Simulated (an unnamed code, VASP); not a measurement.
**Two plane-wave programs on NaHF2**

```xyz
4
Lattice="1.6446 0.8695 4.9041 -1.7831 1.1095 4.9041 0.1385 -1.9790 4.9041" Properties=species:S:1:pos:R:3 pbc="T T T"
Na    0.0000    0.0000    0.0000
H     0.0000    0.0000    7.3561
F     0.0000    0.0000    6.1333
F     0.0000    0.0000    8.5790
```

Change from the starting cell: engineering shear strain xy -0.1400, normal strain along z +0.0733.

Alike in both runs: task single point; functional PBEsol; dispersion D3(BJ); k mesh 9 × 9 × 9; occupations gaussian, width 0.05 eV; no spin polarisation.

```csv
,VASP,unnamed code
version,VASP 6.6.1,unnamed code
potentials or method,"VASP PAW PBE potentials, release 64 (Na_pv, H, F), cutoff 600 eV","scalar-relativistic, plane waves, PAW"
valence electrons in the cell,22,24
```

```tsv
	VASP	unnamed code	unnamed code less VASP
gap on the k mesh at the Fermi level (eV)	6.49	6.51	+0.021
least direct gap on the mesh (eV)	6.66	6.68	+0.021
pressure (GPa)	-5.7	-5.6	+0.13
traceless stress, the component that is largest in VASP (GPa)	-9.84	-10.12	-0.273
rms of the force components (eV/Å)	0.613	0.627	+0.0143
```

VASP's potentials were made for PBE, not for PBEsol. Atom by atom the forces differ by 0.015 eV/Å (rms over components). VASP's potentials hold 22 valence electrons a cell and the unnamed code's 24, so a difference there can come from the potentials and not from the codes.

Run times:

|  | VASP | unnamed code |
| --- | --- | --- |
| wall time | not given | 30 s |
| run on | 1 core | 1 thread |
| processor | Intel Xeon 8259CL | Arm Neoverse N1 |
| launch command | `mpirun -np 1 vasp_std > vasp.out` | `dft run input.yaml --threads 1 --pin off --max-ram 2048MiB --backend cpu --events-out ev --progress --plain --runs-dir out` |

Each time is that of a single run on a host shared with other jobs, which can slow it. A time includes anything else that the run computed. The unnamed code was a development build.
